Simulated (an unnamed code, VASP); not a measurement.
## One calculation of RuC2, two programs

File INCAR:

```
SYSTEM = RuC2
ALGO = Fast
EDIFF = 1E-6
EDIFFG = -0.01
ENCUT = 600
GGA = PE
IBRION = 2
ISIF = 3
ISMEAR = 0
LASPH = .TRUE.
LCHARG = .FALSE.
LREAL = .FALSE.
LWAVE = .FALSE.
NELM = 60
NSW = 100
PREC = Accurate
SIGMA = 0.1
```

File KPOINTS:

```
k-points
0
G
  12 12 6
  0 0 0
```

File POSCAR:

```
RuC2
1.0
    5.7560163665      0.0000000000      0.0000000000
   -2.8780081832      4.9848563980      0.0000000000
    0.0000000000      0.0000000000      6.7445210475
Ru C
3 6
Direct
    0.5000000000      0.0000000000      0.0000000000
    0.0000000000      0.5000000000      0.3333333333
    0.5000000000      0.5000000000      0.6666666667
    0.4369661334      0.2184830667      0.8333333333
    0.7815169333      0.2184830667      0.1666666667
    0.7815169333      0.5630338666      0.5000000000
    0.2184830667      0.4369661334      0.5000000000
    0.2184830667      0.7815169333      0.1666666667
    0.5630338666      0.7815169333      0.8333333333
```

Input for the unnamed code:

```yaml
crystal:
  lattice:
    - [5.7560163665, 0.0, 0.0]
    - [-2.8780081832, 4.984856398, 0.0]
    - [0.0, 0.0, 6.7445210475]
  atoms:
    - { symbol: Ru, position: [0.5, 0.0, 0.0] }
    - { symbol: Ru, position: [0.0, 0.5, 0.3333333333] }
    - { symbol: Ru, position: [0.5, 0.5, 0.6666666667] }
    - { symbol: C, position: [0.4369661334, 0.2184830667, 0.8333333333] }
    - { symbol: C, position: [0.7815169333, 0.2184830667, 0.1666666667] }
    - { symbol: C, position: [0.7815169333, 0.5630338666, 0.5] }
    - { symbol: C, position: [0.2184830667, 0.4369661334, 0.5] }
    - { symbol: C, position: [0.2184830667, 0.7815169333, 0.1666666667] }
    - { symbol: C, position: [0.5630338666, 0.7815169333, 0.8333333333] }
basis:
  ecutwfc: 420
kpoints:
  mp_grid: { grid: [12, 12, 6] }
hamiltonian:
  xc: pbe
scf:
  occupations: { method: gaussian, width: 0.1 }
output:
  forces: true
  stress: true
  eigenvalues: true
relax:
  adjacent_minimum: "off"
  f_tol: 0.01
  max_steps: 80
  cell: { stress_tol: 0.05 }
```

Alike in both runs: task relaxation of cell and atoms; functional PBE; k mesh 12 × 12 × 6; occupations gaussian, width 0.1 eV; no spin polarisation.

|  | VASP | unnamed code |
| --- | --- | --- |
| version | VASP 6.6.1 | unnamed code |
| potentials or method | VASP PAW PBE potentials, release 64 (Ru_pv, C) | scalar-relativistic, plane waves, PAW |
| plane-wave cutoff (eV) | 600 | 420 |
| valence electrons in the cell | 66 | 72 |

```csv
,VASP,unnamed code,unnamed code less VASP
"gap on the k mesh at the Fermi level, each at its own relaxed structure (eV)",none,none,-
relaxed volume (Å³/atom),21.45,21.49,+0.038
relaxed length of the cell vector where the two differ most in proportion (Å),6.723,6.688,-0.0345
```

A gap of «none» marks a metal or a gap that the smearing closes. VASP's potentials hold 66 valence electrons a cell and the unnamed code's 72, so a difference there can come from the potentials and not from the codes.

Cost of the runs:

|  | unnamed code | VASP |
| --- | --- | --- |
| wall time | 299 s | not given |
| run on | 1 thread | 1 core |
| processor | Arm Neoverse V2 | virtual AMD Turin |
| launch command | `dft run input.yaml --threads 1 --pin off --max-ram 2560MiB --backend cpu --events-out ev --progress --plain --runs-dir out` | `mpirun -np 1 vasp_std > vasp.out` |

Each run was timed once on a shared host, so it is rough. The unnamed code's time covers its whole relaxation, of 6 steps. The unnamed code was a development build. These times show the scale of the cost.
